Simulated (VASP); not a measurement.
# KCl: single point with r2SCAN

The system is KCl.

```
CELL_PARAMETERS angstrom
3.23883 3.23883 0.00000
-3.23883 3.23883 0.00000
0.00000 0.00000 6.47765
ATOMIC_POSITIONS crystal
K 0.00000 0.00000 0.00000
K 0.50000 0.50000 0.50000
Cl 0.50000 0.50000 0.00000
Cl 0.00000 0.00000 0.50000
```

This cell differs from its parent crystal: equal strain along all axes, cell held: +3.0 %.

* Program: VASP 6.6.1
* Task: single point
* Functional: r2SCAN
* Potentials or basis: VASP PAW PBE potentials, release 64 (K_sv, Cl)
* Cutoff: 520 eV
* k mesh: 6 × 6 × 4
* Occupations: gaussian, width 0.02 eV
* Spin: no spin polarisation
* Dipole correction: no
* Further INCAR settings: ALGO = Normal; EDIFF = 1e-06; NBANDS = 24

```
Pressure               : -1.4 GPa
Band gap on the k mesh : 5.54 eV
```

Levels at points of the mesh, in eV from the valence-band top:
```
           k point  band 13  band 14  band 15  band 16  band 17  band 18  band 19  band 20
(0.00, 0.00, 0.00)    -0.21     0.00     0.00     0.00     5.54     7.09     8.82     8.98
(0.50, 0.00, 0.00)    -0.29    -0.29    -0.25    -0.25     7.90     7.90     8.55     8.55
(0.50, 0.50, 0.00)    -0.21    -0.21    -0.21    -0.21     7.09     7.09     8.82     8.82
(0.00, 0.00, 0.50)    -0.12    -0.12    -0.12    -0.12     6.95     6.95     7.81     7.81
(0.50, 0.00, 0.50)    -0.26    -0.26    -0.26    -0.26     7.88     7.88     8.89     8.89
(0.50, 0.50, 0.50)    -0.43    -0.43    -0.40    -0.40     8.45     8.45     8.45     8.45
```

Wall time 3.1 min on 1 thread of Intel(R) Xeon(R) Processor (Emerald Rapids), on a shared host, peak memory 0.29 GiB.

Caveat: the cell differs from its parent crystal (equal strain along all axes, cell held: +3.0 %); the PAW data sets were made with another functional, which shifts forces and pressure a little. A k mesh can miss the band edges.
